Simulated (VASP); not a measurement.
# CoSi (R3) in VASP: single point with PBEsol

Aim: the single point of CoSi with PBEsol.

Everything below comes from runs of VASP 6.6.1. Logs are shortened: lines on timing, memory, paths and dates and some standing lists are left out, and cuts for length are marked.

### 1 The cell of the first run

The structure is trigonal, space group R3 (No. 146). Conventional cell: a = 6.202 Å, b = 6.202 Å, c = 7.596 Å, α = 90.00°, β = 90.00°, γ = 120.00°. Within 3.1 Å of Co (site symmetry 3) lie 7 Si at 2.32 to 2.37 Å and 6 Co at 2.66 to 2.76 Å. Within 3.0 Å of Co (site symmetry 1) lie 7 Si at 2.29 to 2.42 Å and 6 Co at 2.66 to 2.76 Å. Within 3.1 Å of Si (site symmetry 3) lie 7 Co at 2.33 to 2.42 Å and 6 Si at 2.69 to 2.72 Å. Within 3.0 Å of Si (site symmetry 1) lie 7 Co at 2.29 to 2.42 Å and 6 Si at 2.69 to 2.73 Å.

### 2 Single point, PBEsol (atoms displaced along a vibrational mode)

Contents of INCAR:

```
SYSTEM = CoSi
PREC     = Accurate       ! precision mode
ENCUT    = 520            ! plane-wave cutoff, eV
EDIFF    = 1E-6           ! SCF threshold, eV
ISMEAR   = 0              ! smearing method
SIGMA    = 0.15           ! smearing width, eV
LREAL    = .FALSE.        ! projectors in reciprocal space
LASPH    = .TRUE.         ! aspherical terms in the spheres
NELM     = 60             ! most SCF steps
ALGO     = Normal         ! electronic algorithm
ISIF     = 2              ! what is computed and relaxed
LWAVE    = .FALSE.        ! write WAVECAR
LCHARG   = .TRUE.         ! write CHGCAR
GGA      = PS             ! functional
LELF     = .TRUE.         ! ELF
LVHAR    = .TRUE.       
NBANDS   = 36             ! bands
```

Contents of KPOINTS:

```
Automatic mesh
0
G
  10 10 10
  0 0 0
```

Contents of POSCAR:

```
CoSi
1.0
    4.3858255181      0.0000000000      0.0000000000
    0.0000000000      4.3858255181      0.0000000000
    0.0000000000      0.0000000000      4.3858255181
Co Si
4 4
Direct
    0.1522266787      0.1522266787      0.1522266787
    0.3567858157      0.8522710440      0.6394088866
    0.6394088866      0.3567858157      0.8522710440
    0.8522710440      0.6394088866      0.3567858157
    0.8455050448      0.8455050448      0.8455050448
    0.6579569974      0.1546588148      0.3404261675
    0.3404261675      0.6579569974      0.1546588148
    0.1546588148      0.3404261675      0.6579569974
```

Potentials or basis: VASP PAW PBE potentials, release 64 (Co, Si).

Started as:

```console
$ cat potpaw_PBE.64/Co/POTCAR potpaw_PBE.64/Si/POTCAR > POTCAR
$ mpirun -np 1 vasp_std > vasp.out
```

OUTCAR:

```text
SYSTEM = CoSi
   PREC = Accurate
   ENCUT = 520
   EDIFF = 1E-6
   ISMEAR = 0
   LREAL = .FALSE.
   LASPH = .TRUE.
   NELM = 60
   ISIF = 2
   GGA = PS

 ion  position               nearest neighbor table
   1  0.152  0.152  0.152-   6 2.32   7 2.32   8 2.32   5 2.33   7 2.37   8 2.37   6 2.37   3 2.66
                             4 2.66   2 2.66   2 2.76   4 2.76   3 2.76
   2  0.357  0.852  0.639-   6 2.29   7 2.29   8 2.32   5 2.33   8 2.41   7 2.42   5 2.42   1 2.66
                             3 2.67   4 2.67   4 2.70   3 2.70   1 2.76
   3  0.639  0.357  0.852-   7 2.29   8 2.29   6 2.32   5 2.33   6 2.41   8 2.42   5 2.42   1 2.66
                             2 2.67   4 2.67   2 2.70   4 2.70   1 2.76
   4  0.852  0.639  0.357-   8 2.29   6 2.29   7 2.32   5 2.33   7 2.41   6 2.42   5 2.42   1 2.66
                             2 2.67   3 2.67   2 2.70   3 2.70   1 2.76
   5  0.846  0.846  0.846-   2 2.33   3 2.33   4 2.33   1 2.33   2 2.42   3 2.42   4 2.42   6 2.69
                             7 2.69   8 2.69   6 2.72   8 2.72   7 2.72
   6  0.658  0.155  0.340-   2 2.29   4 2.29   3 2.32   1 2.32   1 2.37   3 2.41   4 2.42   5 2.69
                             7 2.71   8 2.71   5 2.72   7 2.73   8 2.73
   7  0.340  0.658  0.155-   3 2.29   2 2.29   4 2.32   1 2.32   1 2.37   4 2.41   2 2.42   5 2.69
                             6 2.71   8 2.71   5 2.72   8 2.73   6 2.73
   8  0.155  0.340  0.658-   4 2.29   3 2.29   2 2.32   1 2.32   1 2.37   2 2.41   3 2.42   5 2.69
                             6 2.71   7 2.71   5 2.72   7 2.73   6 2.73

  LATTYP: Found a simple cubic cell.
 ALAT       =     4.3858255181

  Lattice vectors:

 A1 = (   4.3858255181,   0.0000000000,   0.0000000000)
 A2 = (   0.0000000000,   4.3858255181,   0.0000000000)
 A3 = (   0.0000000000,   0.0000000000,   4.3858255181)

Analysis of symmetry for initial positions (statically):
=====================================================================
 Subroutine PRICEL returns:
 Original cell was already a primitive cell.

 Routine SETGRP: Setting up the symmetry group for a
 simple cubic supercell.

 Subroutine GETGRP returns: Found  3 space group operations
 (whereof  3 operations were pure point group operations)
 out of a pool of 48 trial point group operations.

The static configuration has the point symmetry C_3 .

Analysis of symmetry for dynamics (positions and initial velocities):
=====================================================================
 Subroutine PRICEL returns:
 Original cell was already a primitive cell.

 Routine SETGRP: Setting up the symmetry group for a
 simple cubic supercell.

 Subroutine GETGRP returns: Found  3 space group operations
 (whereof  3 operations were pure point group operations)
 out of a pool of 48 trial point group operations.

The dynamic configuration has the point symmetry C_3 .

 Subroutine INISYM returns: Found  3 space group operations
 (whereof  3 operations are pure point group operations),
 and found     1 'primitive' translations

----------------------------------------------------------------------------------------

                                     Primitive cell

  volume of cell :      84.3634

  direct lattice vectors                    reciprocal lattice vectors
     4.385825518  0.000000000  0.000000000     0.228007246  0.000000000  0.000000000
     0.000000000  4.385825518  0.000000000     0.000000000  0.228007246  0.000000000
     0.000000000  0.000000000  4.385825518     0.000000000  0.000000000  0.228007246

  length of vectors
     4.385825518  4.385825518  4.385825518     0.228007246  0.228007246  0.228007246

  position of ions in fractional coordinates (direct lattice)
     0.152226679  0.152226679  0.152226679
     0.356785816  0.852271044  0.639408887
     0.639408887  0.356785816  0.852271044
     0.852271044  0.639408887  0.356785816
     0.845505045  0.845505045  0.845505045
     0.657956997  0.154658815  0.340426167
     0.340426167  0.657956997  0.154658815
     0.154658815  0.340426167  0.657956997

  ion indices of the primitive-cell ions
   primitive index   ion index
                 1           1
                 2           2
                 3           3
                 4           4
                 5           5
                 6           6
                 7           7
                 8           8

----------------------------------------------------------------------------------------

 KPOINTS: Automatic mesh

Automatic generation of k-mesh.
 Grid dimensions read from file:
 generate k-points for:   10   10   10

 Generating k-lattice:

  Cartesian coordinates                     Fractional coordinates (reciprocal lattice)
     0.022800725  0.000000000  0.000000000     0.100000000  0.000000000  0.000000000
     0.000000000  0.022800725  0.000000000     0.000000000  0.100000000  0.000000000
     0.000000000  0.000000000  0.022800725     0.000000000  0.000000000  0.100000000

  Length of vectors
     0.022800725  0.022800725  0.022800725

  Shift w.r.t. Gamma in fractional coordinates (k-lattice)
     0.000000000  0.000000000  0.000000000

 Subroutine IBZKPT returns following result:
 ===========================================

 Found    172 irreducible k-points:

 Following reciprocal coordinates:
            Coordinates               Weight
  0.000000  0.000000  0.000000      1.000000
  0.100000  0.000000  0.000000      6.000000
  0.200000  0.000000  0.000000      6.000000
  0.300000  0.000000  0.000000      6.000000
  0.400000  0.000000  0.000000      6.000000
  0.500000  0.000000  0.000000      3.000000
[... 16 lines left out ...]
  0.200000  0.200000  0.000000      6.000000
 -0.200000  0.200000  0.000000      6.000000
 [... further k-points ...]
   k-points           NKPTS =    172   k-points in BZ     NKDIM =    172   number of bands    NBANDS=     36
   number of dos      NEDOS =    301   number of ions     NIONS =      8
   total plane-waves  NPLWV =  46656
   dimension x,y,z NGX =    36 NGY =   36 NGZ =   36
   dimension x,y,z NGXF=    72 NGYF=   72 NGZF=   72
   ions per type =               4   4
   NGX,Y,Z   is equivalent  to a cutoff of  13.65, 13.65, 13.65 a.u.
   NGXF,Y,Z  is equivalent  to a cutoff of  27.29, 27.29, 27.29 a.u.
 SYSTEM =  CoSi
   PREC   = accura    normal or accurate (medium, high low for compatibility)
   ISTART =      0    job   : 0-new  1-cont  2-samecut
   ICHARG =      2    charge: 1-file 2-atom 10-const
   ISPIN  =      1    spin polarized calculation?
   LNONCOLLINEAR =      F non collinear calculations
   LSORBIT =      F    spin-orbit coupling
   LASPH  =      T    aspherical Exc in radial PAW
   ENCUT  =  520.0 eV  38.22 Ry    6.18 a.u.   8.15  8.15  8.15*2*pi/ulx,y,z
   NELM   =     60;   NELMIN=  2; NELMDL= -5     # of ELM steps
   EDIFF  = 0.1E-05   stopping-criterion for ELM
   LREAL  =      F    real-space projection
   EDIFFG = 0.1E-04   stopping-criterion for IOM
   NSW    =      0    number of steps for IOM
   IBRION =     -1    ionic relax: 0-MD 1-quasi-New 2-CG
   NFREE  =      0    steps in history (QN), initial steepest desc. (CG)
   ISIF   =      2    stress and relaxation
   ISYM   =      2    0-nonsym 1-usesym 2-fastsym
   POTIM  = 0.5000    time-step for ionic-motion
   TEBEG  =    0.0;   TEEND  =   0.0 temperature during run
   PSTRESS=    0.0 pullay stress
   NELECT =      52.0000    total number of electrons
   NUPDOWN=      -1.0000    fix difference up-down
   EMIN   =  10.00;   EMAX   =-10.00  energy-range for DOS
   EFERMI =   0.00;   METHOD = LEGACY
   ISMEAR =     0;   SIGMA  =   0.15  broadening in eV -4-tet -1-fermi 0-gaus
   EFERMI_NEDOS =   21; number of points for ismear=-14 and -15
   IALGO  =     38    algorithm
   IMIX   =      4    mixing-type and parameters
     AMIX     =   0.40;   BMIX     =  1.00
     AMIX_MAG =   1.60;   BMIX_MAG =  1.00
  volume/ion in A,a.u.               =      10.55        71.16
  Fermi-wavevector in a.u.,A,eV,Ry     =   1.393236  2.632834 26.410347  1.941106
  Thomas-Fermi vector in A             =   2.516901
   LORBIT       =      0    0 simple, 1 ext, 2 COOP (PROOUT), +10 PAW based schemes
   GGA     = PS    functional components
   LHFCALC =     F    Hartree Fock is set to
   AEXX    =    0.0000 exact exchange contribution
   IVDW    =     0    specifies the selected vdW correction
   LEPSILON=     F    determine dielectric tensor
   LRPA    =     F    only Hartree local field effects (RPA)
 non-spin polarized calculation
 Gauss-broadening in eV      SIGMA  =   0.15
  energy-cutoff  :      520.00
  volume of cell :       84.36
 maximum number of plane-waves:      2301
 NGX is ok and might be reduce to    36

 number of electron      52.0000007 magnetization

 Free energy of the ion-electron system (eV)
  ---------------------------------------------------
  ext. energy  EPLUGINS =         0.00000000
  ---------------------------------------------------
  free energy    TOTEN  =       -59.79040828 eV

  energy without entropy =      -59.77412819  energy(sigma->0) =      -59.78226824

 E-fermi :  12.5079     XC(G=0): -13.1289

 val. band max:       12.5016143840   @ k =  -0.4000   0.5000   0.4000
 cond. band min:      12.5113207234   @ k =   0.1000   0.1000   0.1000
 fundamental gap:      0.0097063394
 Fermi energy:        12.5078535721

 k-point     1 :       0.0000    0.0000    0.0000
  band No.  band energies     occupation
      1      -1.4554      2.00000
      2       4.1345      2.00000
      3       4.1345      2.00000
      4       4.2043      2.00000
      5       6.8343      2.00000
      6       6.8343      2.00000
[... 28 lines left out ...]
     35      16.1877      0.00000
     36      17.4157      0.00000

 k-point     2 :       0.1000    0.0000    0.0000
  band No.  band energies     occupation
      1      -1.3790      2.00000
      2       3.5329      2.00000
      3       4.2051      2.00000
      4       4.6332      2.00000
      5       6.4606      2.00000
      6       6.8811      2.00000
[... 850 lines left out ...]
 k-point    24 :      -0.2000    0.2000    0.0000
  band No.  band energies     occupation
      1      -0.8511      2.00000
      2       2.6771      2.00000
      3       3.5883      2.00000
      4       5.3714      2.00000
      5       6.2165      2.00000
      6       6.7344      2.00000
[... 28 lines left out ...]
     35      17.3845      0.00000
     36      17.5325      0.00000

 [... further k-points ...]

------------------------ aborting loop because EDIFF is reached ----------------------------------------

  FORCE on cell =-STRESS in cart. coord.  units (eV):
  Direction    XX          YY          ZZ          XY          YZ          ZX
  --------------------------------------------------------------------------------------
  -------------------------------------------------------------------------------------
  Total        0.2197693      0.2197693      0.2197693      0.1146738      0.1146738      0.1146738
  in kB        4.1737217      4.1737217      4.1737217      2.1778133      2.1778133      2.1778133
  external PRESSURE =       4.1737217 kB  Pullay stress =       0.0000000 kB

 VOLUME and BASIS-vectors are now :
 -----------------------------------------------------------------------------
  energy-cutoff  :      520.00
  volume of cell :       84.36
      direct lattice vectors                 reciprocal lattice vectors
     4.385825518  0.000000000  0.000000000     0.228007246  0.000000000  0.000000000
     0.000000000  4.385825518  0.000000000     0.000000000  0.228007246  0.000000000
     0.000000000  0.000000000  4.385825518     0.000000000  0.000000000  0.228007246

 POSITION                                       TOTAL-FORCE (eV/Angst)
 -----------------------------------------------------------------------------------
      0.66764      0.66764      0.66764        -0.398930     -0.398930     -0.398930
      1.56480      3.73791      2.80434        -0.149979      0.119574      0.386115
      2.80434      1.56480      3.73791         0.386115     -0.149979      0.119574
      3.73791      2.80434      1.56480         0.119574      0.386115     -0.149979
      3.70824      3.70824      3.70824        -0.073384     -0.073384     -0.073384
      2.88568      0.67831      1.49305        -0.021812      0.052000      0.086415
      1.49305      2.88568      0.67831         0.086415     -0.021812      0.052000
      0.67831      1.49305      2.88568         0.052000      0.086415     -0.021812
 -----------------------------------------------------------------------------------
    total drift:                               -0.000021     -0.000020     -0.000021

  FREE ENERGIE OF THE ION-ELECTRON SYSTEM (eV)
  ---------------------------------------------------
  free  energy   TOTEN  =       -59.7904082811 eV

  energy  without entropy=      -59.7741281948  energy(sigma->0) =      -59.78226824
```

Wall time 4.1 min (1 thread of Intel Xeon 6975P-C (Granite Rapids), shared host); peak memory 0.5 GiB.

What came out:

```yaml
Free_energy: -59.7904 eV
Pressure: 0.4 GPa
Largest_force: 0.691 eV/Å
Band_gap_on_the_k_mesh: zero (bands 26 and 27 overlap by 0.28 eV)
```

Forces on the atoms (eV/Å):
```
Co  -0.399 -0.399 -0.399
Co  -0.150  0.120  0.386
Co   0.386 -0.150  0.120
Co   0.120  0.386 -0.150
Si  -0.073 -0.073 -0.073
Si  -0.022  0.052  0.086
Si   0.086 -0.022  0.052
Si   0.052  0.086 -0.022
```

Caveat: the cell differs from its parent crystal (atoms displaced along a vibrational mode); the PAW data sets were made with another functional, which shifts forces and pressure a little. Spin polarisation is off, so any magnetic state and its effect on volume and gap are missing.
